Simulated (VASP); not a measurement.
NaSrI3: single point with r2SCAN

NaSrI3:

```
Na Sr I
1.0
     6.52564    0.00000    0.00000
     0.00000    6.52564    0.00000
     0.00000    0.00000    6.36795
Na Sr I
1 1 3
Direct
  0.00000 0.00000 0.00000
  0.50000 0.50000 0.50000
  0.50000 0.50000 0.00000
  0.50000 0.00000 0.50000
  0.00000 0.50000 0.50000
```

This cell differs from its parent crystal: epitaxial xy strain +2.0%.

```yaml
Program: VASP 6.6.1
Task: single point
Functional: r2SCAN
Potentials_or_basis: VASP PAW PBE potentials, release 64 (Na_pv, Sr_sv, I)
Cutoff: 520 eV
k_mesh: 4 × 4 × 4
Occupations: gaussian, width 0.01 eV
Spin: no spin polarisation
```

```json
{"Pressure": "-0.4 GPa", "Band gap on the k mesh": "3.09 eV (least direct gap 3.38 eV)"}
```

Stress tensor (GPa, compression positive):
```
-0.63  0.00  0.00
 0.00 -0.63  0.00
 0.00  0.00  0.03
```

Levels at points of the mesh, in eV from the valence-band top:
```csv
k point,band 15,band 16,band 17,band 18,band 19,band 20,band 21,band 22,band 23,band 24
"(0.00, 0.00, 0.00)",-0.51,-0.48,-0.30,-0.30,-0.29,3.09,4.71,4.71,4.72,5.45
"(0.50, 0.00, 0.00)",-0.79,-0.77,-0.60,-0.36,-0.35,4.15,4.79,4.99,5.72,5.72
"(0.50, 0.50, 0.00)",-0.80,-0.80,-0.75,-0.75,-0.04,4.30,5.87,5.87,5.93,5.93
"(0.00, 0.00, 0.50)",-0.84,-0.84,-0.59,-0.37,-0.37,4.23,4.83,4.94,5.80,5.84
"(0.50, 0.00, 0.50)",-0.83,-0.78,-0.77,-0.77,-0.01,4.26,5.90,5.92,5.96,5.99
"(0.50, 0.50, 0.50)",-1.33,-1.26,-0.03,0.00,0.00,3.56,6.33,6.33,6.36,6.69
```

It took 5 min on 1 thread of AMD EPYC 9R45 96-Core Processor (Zen 5), with other jobs on the host, peak memory 0.43 GiB.

Caveat: the cell differs from its parent crystal (epitaxial xy strain +2.0%); the PAW data sets were made with another functional, which shifts forces and pressure a little; spin-orbit coupling is left out, which moves the levels of the heavy elements. A k mesh can miss the band edges.
